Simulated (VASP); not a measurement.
# BaMgSbF (P4/nmm) in VASP: single point with r2SCAN

Aim: the single point of BaMgSbF with r2SCAN.

Everything below comes from runs of VASP 6.6.1. Logs are shortened: lines on timing, memory, paths and dates and some standing lists are left out, and cuts for length are marked.

## (1) The cell of the first run

It takes space group P4/nmm (No. 129, tetragonal). Conventional cell: a = 4.605 Å, b = 4.605 Å, c = 9.841 Å, α = 90.00°, β = 90.00°, γ = 90.00°. Ba (site symmetry 4mm) has 4 F at 2.68 Å within 3.5 Å. Within 4.0 Å of Sb (site symmetry 4mm) lie 4 Mg at 2.88 Å and 4 Ba at 3.73 Å and 4 F at 3.94 Å. Mg (site symmetry -4m2) has 4 Sb at 2.88 Å and 4 Mg at 3.26 Å within 3.8 Å. Within 3.5 Å of F (site symmetry -4m2) lie 4 Ba at 2.68 Å and 4 F at 3.26 Å.

## (2) Single point, r2SCAN

File POSCAR:

```
BaMgSbF
1.0
    4.6050185872      0.0000000000      0.0000000000
    0.0000000000      4.6050185872      0.0000000000
    0.0000000000      0.0000000000      9.8411758417
Ba Sb Mg F
2 2 2 2
Direct
    0.5000000000      0.0000000000      0.1387238117
    0.0000000000      0.5000000000      0.8612761883
    0.5000000000      0.0000000000      0.6753816577
    0.0000000000      0.5000000000      0.3246183423
    0.5000000000      0.5000000000      0.5000000000
    0.0000000000      0.0000000000      0.5000000000
    0.5000000000      0.5000000000      0.0000000000
    0.0000000000      0.0000000000      0.0000000000
```

File INCAR.step1:

```
SYSTEM = BaMgSbF
ALGO = Normal
EDIFF = 1E-4
ENCUT = 520
GGA = PE
ISMEAR = 0
LASPH = .TRUE.
LCHARG = .FALSE.
LREAL = .FALSE.
LWAVE = .TRUE.
NBANDS = 34
NELM = 80
PREC = Accurate
SIGMA = 0.02
```

File INCAR.step2:

```
SYSTEM = BaMgSbF
ALGO = Normal
EDIFF = 1E-7
ENCUT = 520
ISIF = 2
ISMEAR = 0
ISTART = 1
LASPH = .TRUE.
LCHARG = .FALSE.
LMIXTAU = .TRUE.
LREAL = .FALSE.
LWAVE = .FALSE.
METAGGA = R2SCAN
NBANDS = 34
NELM = 80
PREC = Accurate
SIGMA = 0.02
```

File KPOINTS:

```
k-points
0
G
  6 6 4
  0 0 0
```

Potentials or basis: VASP PAW PBE potentials, release 64 (Ba_sv, Sb, Mg, F).

Started as:

```console
$ cat potpaw_PBE.64/Ba_sv/POTCAR potpaw_PBE.64/Sb/POTCAR potpaw_PBE.64/Mg/POTCAR potpaw_PBE.64/F/POTCAR > POTCAR
$ cp INCAR.step1 INCAR
$ mpirun -np 1 vasp_std > vasp.out
$ cp INCAR.step2 INCAR
$ mpirun -np 1 vasp_std > vasp.out
```

OUTCAR:

```text
SYSTEM = BaMgSbF
   EDIFF = 1E-7
   ENCUT = 520
   ISIF = 2
   ISMEAR = 0
   ISTART = 1
   LASPH = .TRUE.
   LREAL = .FALSE.
   METAGGA = R2SCAN
   NELM = 80
   PREC = Accurate

 ion  position               nearest neighbor table
   1  0.500  0.000  0.139-   7 2.68   8 2.68   7 2.68   8 2.68   4 3.73   4 3.73   4 3.73   4 3.73
                             2 4.25   2 4.25   2 4.25   2 4.25
   2  0.000  0.500  0.861-   7 2.68   8 2.68   8 2.68   7 2.68   3 3.73   3 3.73   3 3.73   3 3.73
                             1 4.25   1 4.25   1 4.25   1 4.25
   3  0.500  0.000  0.675-   5 2.88   6 2.88   5 2.88   6 2.88   2 3.73   2 3.73   2 3.73   2 3.73

   4  0.000  0.500  0.325-   5 2.88   6 2.88   6 2.88   5 2.88   1 3.73   1 3.73   1 3.73   1 3.73

   5  0.500  0.500  0.500-   3 2.88   4 2.88   3 2.88   4 2.88   6 3.26   6 3.26   6 3.26   6 3.26

   6  0.000  0.000  0.500-   3 2.88   4 2.88   4 2.88   3 2.88   5 3.26   5 3.26   5 3.26   5 3.26

   7  0.500  0.500  0.000-   1 2.68   2 2.68   1 2.68   2 2.68
   8  0.000  0.000  0.000-   1 2.68   2 2.68   2 2.68   1 2.68

  LATTYP: Found a simple tetragonal cell.
 ALAT       =     4.6050185872
 C/A-ratio  =     2.1370545320

  Lattice vectors:

 A1 = (   4.6050185872,   0.0000000000,   0.0000000000)
 A2 = (   0.0000000000,   4.6050185872,   0.0000000000)
 A3 = (   0.0000000000,   0.0000000000,   9.8411758417)

Analysis of symmetry for initial positions (statically):
=====================================================================
 Subroutine PRICEL returns:
 Original cell was already a primitive cell.

 Routine SETGRP: Setting up the symmetry group for a
 simple tetragonal supercell.

 Subroutine GETGRP returns: Found 16 space group operations
 (whereof  8 operations were pure point group operations)
 out of a pool of 16 trial point group operations.

The static configuration has the point symmetry D_2d.
 The point group associated with its full space group is D_4h.

Analysis of symmetry for dynamics (positions and initial velocities):
=====================================================================
 Subroutine PRICEL returns:
 Original cell was already a primitive cell.

 Routine SETGRP: Setting up the symmetry group for a
 simple tetragonal supercell.

 Subroutine GETGRP returns: Found 16 space group operations
 (whereof  8 operations were pure point group operations)
 out of a pool of 16 trial point group operations.

The dynamic configuration has the point symmetry D_2d.
 The point group associated with its full space group is D_4h.

 Subroutine INISYM returns: Found 16 space group operations
 (whereof  8 operations are pure point group operations),
 and found     1 'primitive' translations

----------------------------------------------------------------------------------------

                                     Primitive cell

  volume of cell :     208.6939

  direct lattice vectors                    reciprocal lattice vectors
     4.605018587  0.000000000  0.000000000     0.217154390  0.000000000  0.000000000
     0.000000000  4.605018587  0.000000000     0.000000000  0.217154390  0.000000000
     0.000000000  0.000000000  9.841175842     0.000000000  0.000000000  0.101613874

  length of vectors
     4.605018587  4.605018587  9.841175842     0.217154390  0.217154390  0.101613874

  position of ions in fractional coordinates (direct lattice)
     0.500000000  0.000000000  0.138723812
     0.000000000  0.500000000  0.861276188
     0.500000000  0.000000000  0.675381658
     0.000000000  0.500000000  0.324618342
     0.500000000  0.500000000  0.500000000
     0.000000000  0.000000000  0.500000000
     0.500000000  0.500000000  0.000000000
     0.000000000  0.000000000  0.000000000

  ion indices of the primitive-cell ions
   primitive index   ion index
                 1           1
                 2           2
                 3           3
                 4           4
                 5           5
                 6           6
                 7           7
                 8           8

----------------------------------------------------------------------------------------

 KPOINTS: k-points

Automatic generation of k-mesh.
 Grid dimensions read from file:
 generate k-points for:    6    6    4

 Generating k-lattice:

  Cartesian coordinates                     Fractional coordinates (reciprocal lattice)
     0.036192398  0.000000000  0.000000000     0.166666667  0.000000000  0.000000000
     0.000000000  0.036192398  0.000000000     0.000000000  0.166666667  0.000000000
     0.000000000  0.000000000  0.025403468     0.000000000  0.000000000  0.250000000

  Length of vectors
     0.036192398  0.036192398  0.025403468

  Shift w.r.t. Gamma in fractional coordinates (k-lattice)
     0.000000000  0.000000000  0.000000000

 Subroutine IBZKPT returns following result:
 ===========================================

 Found     30 irreducible k-points:

 Following reciprocal coordinates:
            Coordinates               Weight
  0.000000  0.000000  0.000000      1.000000
  0.166667  0.000000  0.000000      4.000000
  0.333333  0.000000  0.000000      4.000000
  0.500000  0.000000  0.000000      2.000000
  0.166667  0.166667  0.000000      4.000000
  0.333333  0.166667  0.000000      8.000000
[... 16 lines left out ...]
  0.333333  0.000000  0.500000      4.000000
  0.500000  0.000000  0.500000      2.000000
 [... further k-points ...]
   k-points           NKPTS =     30   k-points in BZ     NKDIM =     30   number of bands    NBANDS=     34
   number of dos      NEDOS =    301   number of ions     NIONS =      8
   total plane-waves  NPLWV = 103680
   dimension x,y,z NGX =    36 NGY =   36 NGZ =   80
   dimension x,y,z NGXF=    72 NGYF=   72 NGZF=  160
   ions per type =               2   2   2   2
   NGX,Y,Z   is equivalent  to a cutoff of  13.00, 13.00, 13.51 a.u.
   NGXF,Y,Z  is equivalent  to a cutoff of  25.99, 25.99, 27.03 a.u.
 SYSTEM =  BaMgSbF
   PREC   = accura    normal or accurate (medium, high low for compatibility)
   ISTART =      1    job   : 0-new  1-cont  2-samecut
   ICHARG =      0    charge: 1-file 2-atom 10-const
   ISPIN  =      1    spin polarized calculation?
   LNONCOLLINEAR =      F non collinear calculations
   LSORBIT =      F    spin-orbit coupling
   LASPH  =      T    aspherical Exc in radial PAW
   ENCUT  =  520.0 eV  38.22 Ry    6.18 a.u.   8.56  8.56 18.30*2*pi/ulx,y,z
   NELM   =     80;   NELMIN=  2; NELMDL=  0     # of ELM steps
   EDIFF  = 0.1E-06   stopping-criterion for ELM
   LREAL  =      F    real-space projection
   EDIFFG = 0.1E-05   stopping-criterion for IOM
   NSW    =      0    number of steps for IOM
   IBRION =     -1    ionic relax: 0-MD 1-quasi-New 2-CG
   NFREE  =      0    steps in history (QN), initial steepest desc. (CG)
   ISIF   =      2    stress and relaxation
   ISYM   =      2    0-nonsym 1-usesym 2-fastsym
   POTIM  = 0.5000    time-step for ionic-motion
   TEBEG  =    0.0;   TEEND  =   0.0 temperature during run
   PSTRESS=    0.0 pullay stress
   NELECT =      48.0000    total number of electrons
   NUPDOWN=      -1.0000    fix difference up-down
   EMIN   =  10.00;   EMAX   =-10.00  energy-range for DOS
   EFERMI =   0.00;   METHOD = LEGACY
   ISMEAR =     0;   SIGMA  =   0.02  broadening in eV -4-tet -1-fermi 0-gaus
   EFERMI_NEDOS =   21; number of points for ismear=-14 and -15
   IALGO  =     38    algorithm
   IMIX   =      4    mixing-type and parameters
     AMIX     =   0.40;   BMIX     =  1.00
     AMIX_MAG =   1.60;   BMIX_MAG =  1.00
  volume/ion in A,a.u.               =      26.09       176.04
  Fermi-wavevector in a.u.,A,eV,Ry     =   1.003041  1.895473 13.688701  1.006091
  Thomas-Fermi vector in A             =   2.135567
   LORBIT       =      0    0 simple, 1 ext, 2 COOP (PROOUT), +10 PAW based schemes
   METAGGA = R2SCAN    functional components
   LHFCALC =     F    Hartree Fock is set to
   AEXX    =    0.0000 exact exchange contribution
   IVDW    =     0    specifies the selected vdW correction
   LEPSILON=     F    determine dielectric tensor
   LRPA    =     F    only Hartree local field effects (RPA)
 non-spin polarized calculation
 Gauss-broadening in eV      SIGMA  =   0.02
  energy-cutoff  :      520.00
  volume of cell :      208.69
 maximum number of plane-waves:      5646
 NGX is ok and might be reduce to    36

 number of electron      48.0000014 magnetization

 Free energy of the ion-electron system (eV)
  ---------------------------------------------------
  ext. energy  EPLUGINS =         0.00000000
  ---------------------------------------------------
  free energy    TOTEN  =      -136.17790885 eV

  energy without entropy =     -136.17790885  energy(sigma->0) =     -136.17790885

 E-fermi :   3.3937     XC(G=0):  -9.3077

 val. band max:        3.2271471622   @ k =   0.0000   0.0000   0.0000
 cond. band min:       4.7728379654   @ k =   0.0000   0.0000   0.0000
 fundamental gap:      1.5456908033
 Fermi energy:         3.3936647116

 k-point     1 :       0.0000    0.0000    0.0000
  band No.  band energies     occupation
      1     -25.3655      2.00000
      2     -25.1729      2.00000
      3     -21.8047      2.00000
      4     -21.7443      2.00000
      5     -10.1426      2.00000
      6     -10.1426      2.00000
[... 26 lines left out ...]
     33       8.3972      0.00000
     34       8.7332      0.00000

 k-point     2 :       0.1667    0.0000    0.0000
  band No.  band energies     occupation
      1     -25.3427      2.00000
      2     -25.1747      2.00000
      3     -21.8194      2.00000
      4     -21.7657      2.00000
      5     -10.1904      2.00000
      6     -10.1178      2.00000
[... 26 lines left out ...]
     33       8.3004      0.00000
     34       8.5402      0.00000
[... 775 lines left out ...]
     33       8.1539      0.00000
     34       8.6054      0.00000

 k-point    24 :       0.5000    0.0000    0.5000
  band No.  band energies     occupation
      1     -25.2267      2.00000
      2     -25.2267      2.00000
      3     -21.8475      2.00000
      4     -21.8475      2.00000
      5     -10.0940      2.00000
      6     -10.0940      2.00000
[... 26 lines left out ...]
     33       8.0296      0.00000
     34       8.0296      0.00000

 [... further k-points ...]

------------------------ aborting loop because EDIFF is reached ----------------------------------------

  FORCE on cell =-STRESS in cart. coord.  units (eV):
  Direction    XX          YY          ZZ          XY          YZ          ZX
  --------------------------------------------------------------------------------------
  -------------------------------------------------------------------------------------
  Total        0.6167734      0.6167734      0.4859286      0.0000000      0.0000000      0.0000000
  in kB        4.7350704      4.7350704      3.7305535      0.0000000      0.0000000      0.0000000
  external PRESSURE =       4.4002314 kB  Pullay stress =       0.0000000 kB

 VOLUME and BASIS-vectors are now :
 -----------------------------------------------------------------------------
  energy-cutoff  :      520.00
  volume of cell :      208.69
      direct lattice vectors                 reciprocal lattice vectors
     4.605018587  0.000000000  0.000000000     0.217154390  0.000000000  0.000000000
     0.000000000  4.605018587  0.000000000     0.000000000  0.217154390  0.000000000
     0.000000000  0.000000000  9.841175842     0.000000000  0.000000000  0.101613874

 POSITION                                       TOTAL-FORCE (eV/Angst)
 -----------------------------------------------------------------------------------
      2.30251      0.00000      1.36521        -0.000000     -0.000000      0.100536
      0.00000      2.30251      8.47597        -0.000000      0.000000     -0.100536
      2.30251      0.00000      6.64655        -0.000000     -0.000000     -0.017667
      0.00000      2.30251      3.19463         0.000000      0.000000      0.017667
      2.30251      2.30251      4.92059        -0.000000      0.000000     -0.000000
      0.00000      0.00000      4.92059        -0.000000     -0.000000     -0.000000
      2.30251      2.30251      0.00000         0.000000     -0.000000     -0.000000
      0.00000      0.00000      0.00000        -0.000000      0.000000     -0.000000
 -----------------------------------------------------------------------------------
    total drift:                                0.000000      0.000000      0.000000

  FREE ENERGIE OF THE ION-ELECTRON SYSTEM (eV)
  ---------------------------------------------------
  free  energy   TOTEN  =      -136.1779088477 eV

  energy  without entropy=     -136.1779088477  energy(sigma->0) =     -136.17790885
```

It took 6.1 min on 1 thread of Intel Xeon 6975P-C (Granite Rapids), shared host; peak memory 0.49 GiB.

Results:

```
Free energy            : -136.1779 eV
Pressure               : 0.4 GPa
Largest force          : 0.101 eV/Å
Band gap on the k mesh : 1.55 eV
```

Forces in eV/Å, atoms in the order of the input:
```
Ba   0.000  0.000  0.101
Ba   0.000  0.000 -0.101
Sb   0.000  0.000 -0.018
Sb   0.000  0.000  0.018
Mg   0.000  0.000  0.000
Mg   0.000  0.000  0.000
F    0.000  0.000  0.000
F    0.000  0.000  0.000
```

Caveat: the PAW data sets were made with another functional, which shifts forces and pressure a little; spin-orbit coupling is left out, which moves the levels of the heavy elements. A k mesh can miss the band edges.
